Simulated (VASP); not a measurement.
Write the native input for VASP 6.6.1 that does the following.

* Task: relaxation of shape and atoms at fixed volume
* Functional: PBEsol
* Potentials or basis: VASP PAW PBE potentials, release 64 (Zr_sv, B)
* Cutoff: 600 eV
* k mesh: 18 × 18 × 12
* Occupations: gaussian, width 0.1 eV
* Spin: no spin polarisation
* Dipole correction: no
* Further INCAR settings: ALGO = Fast; EDIFF = 1e-06; IBRION = 2; EDIFFG = -0.01; NSW = 50; ISIF = 4

The structure of ZrB2 lies in POSCAR:

```
ZrB2
1.0
    3.1230672483      0.0000000000      0.0000000000
   -1.5615336242      2.7046555748      0.0000000000
    0.0000000000      0.0000000000      3.4713442411
Zr B
1 2
Direct
    0.0000000000      0.0000000000      0.0000000000
    0.3333333333      0.6666666667      0.5000000000
    0.6666666667      0.3333333333      0.5000000000
```

The input as run:

INCAR

```
SYSTEM = ZrB2
PREC = Accurate
ENCUT = 600
EDIFF = 1E-6
ISMEAR = 0
SIGMA = 0.1
LREAL = .FALSE.
LASPH = .TRUE.
NELM = 60
ALGO = Fast
ISIF = 4
LWAVE = .FALSE.
LCHARG = .FALSE.
GGA = PS
IBRION = 2
NSW = 50
EDIFFG = -0.01
```

KPOINTS

```
regular mesh
0
G
  18 18 12
  0 0 0
```

Potentials or basis: VASP PAW PBE potentials, release 64 (Zr_sv, B).

The run is started by

```sh
$ cat potpaw_PBE.64/Zr_sv/POTCAR potpaw_PBE.64/B/POTCAR > POTCAR
$ mpirun -np 1 vasp_std > vasp.out
```

Results of the run:

* Energy gained by relaxing: 0.0 meV/atom
* Ionic steps: 2
* Pressure after relaxing: 8.4 GPa
* Band gap on the k mesh: zero (bands 9 and 10 overlap by 1.27 eV)

Caveat: the PAW data sets were made with another functional, which shifts forces and pressure a little.

It took 2.6 min on 1 thread of Oxide Virtual Turin-like Processor, on a shared host, peak memory 0.23 GiB.
